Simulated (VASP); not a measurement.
Input of a VASP 6.6.1 run:

INCAR

```
SYSTEM = PbF2
ALGO = Normal
EDIFF = 1E-6
ENCUT = 520
GGA = PE
ISIF = 2
ISMEAR = 0
LASPH = .TRUE.
LCHARG = .TRUE.
LELF = .TRUE.
LREAL = .FALSE.
LVHAR = .TRUE.
LWAVE = .FALSE.
NBANDS = 21
NELM = 80
PREC = Accurate
SIGMA = 0.05
```

The input KPOINTS:

```
k-points
0
G
  10 10 10
  0 0 0
```

POSCAR

```
PbF2
1.0
    2.1210841894      1.2491006983      3.4660246807
   -2.1210841894      1.2491006983      3.4660246807
    0.0000000000     -2.4982013965      3.4660246807
Pb F
1 2
Direct
    0.0000000000      0.0000000000      0.0000000000
    0.2499510902      0.2499510902      0.2499510902
    0.7500489098      0.7500489098      0.7500489098
```

Potentials or basis: VASP PAW PBE potentials, release 64 (Pb_d, F).

The run is started by

```sh
$ cat potpaw_PBE.64/Pb_d/POTCAR potpaw_PBE.64/F/POTCAR > POTCAR
$ mpirun -np 1 vasp_std > vasp.out
```

Task: What does it give for the band gap on the k mesh?

Result: 4.38 eV (least direct gap 4.54 eV).

Task: Predict the pressure.

Result: -1.4 GPa.

Task: Predict the largest force.

Result: 0.032 eV/Å.

Stress tensor (GPa, compression positive):
```
-1.11  0.00  0.00
 0.00 -2.07 -0.04
 0.00 -0.04 -1.13
```

Caveat: spin-orbit coupling is left out, which moves the levels of the heavy elements. A k mesh can miss the band edges.

Run time: the PBE single point behind this (3 atoms in its input) took 87 s of wall time on one MPI rank of Intel Xeon 6975P-C (Granite Rapids). The host was shared with other jobs, which can slow a run.
